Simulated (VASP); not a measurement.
The system is Ba2Br.

```xyz
3
Lattice="2.1813 1.2594 6.5882 -2.1813 1.2594 6.5882 0.0000 -2.5188 6.5882" Properties=species:S:1:pos:R:3 pbc="T T T"
Ba    0.0000    0.0000   14.8234
Ba    0.0000    0.0000    4.9411
Br    0.0000    0.0000    0.0000
```

```yaml
Program: VASP 6.6.1
Task: relaxation of cell and atoms
Functional: PBE
Potentials_or_basis: VASP PAW PBE potentials, release 64 (Ba_sv, Br)
Cutoff: 600 eV
k_mesh: 6 × 6 × 6
Occupations: gaussian, width 0.1 eV
Spin: no spin polarisation
```

At the start: pressure 10.3 GPa; volume 36.20 Å³/atom.

**Question.** How do energy, volume and symmetry change on relaxing?

**Answer.** Over 13 steps the energy falls by 398.6 meV/atom and the volume is 48.92 Å³/atom (+35.1 %); space group R-3m (No. 166, to 0.1 Å) before and after.

The path:
| step | energy change (eV) | largest force (eV/Å) | pressure (GPa) | volume (Å³) |
| --- | --- | --- | --- | --- |
| 1 | 0.0000 | 1.1600 | 10.30 | 108.59 |
| 2 | -1.0603 | 0.1056 | 0.05 | 149.43 |
| 3 | -1.0608 | 0.0916 | -0.14 | 151.29 |
| 4 | -1.0845 | 0.1164 | -0.14 | 151.10 |
| 5 | -1.1383 | 0.1686 | -0.15 | 150.17 |
| 6 | -1.1621 | 0.2329 | 0.13 | 146.86 |
| 7 | -1.1682 | 0.2167 | 0.00 | 148.28 |
| 8 | -1.1686 | 0.2199 | 0.02 | 148.04 |
| 9 | -1.1794 | 0.1763 | -0.03 | 148.25 |
| 10 | -1.1939 | 0.0463 | -0.13 | 148.75 |
| 11 | -1.1941 | 0.0175 | -0.15 | 148.84 |
| 12 | -1.1945 | 0.0172 | 0.22 | 144.96 |
| 13 | -1.1959 | 0.0000 | 0.04 | 146.76 |

Final structure:
```yaml
crystal:
  lattice:
    - [2.23234, 1.28884, 8.50171]
    - [-2.23234, 1.28884, 8.50171]
    - [0.00000, -2.57768, 8.50171]
  atoms:
    - { symbol: Ba, position: [0.75967, 0.75967, 0.75967] }
    - { symbol: Ba, position: [0.24033, 0.24033, 0.24033] }
    - { symbol: Br, position: [0.00000, 0.00000, 0.00000] }
```

Caveat: the volume moved by over 15 % at a fixed basis, so the end points are rough.

The PBE cell relaxation behind this (3 atoms in its input) needed 11 min on one MPI rank of Intel Xeon 6975P-C (Granite Rapids). The command was `mpirun -np 1 vasp_std > vasp.out`. The host was shared with other jobs, which can slow a run.
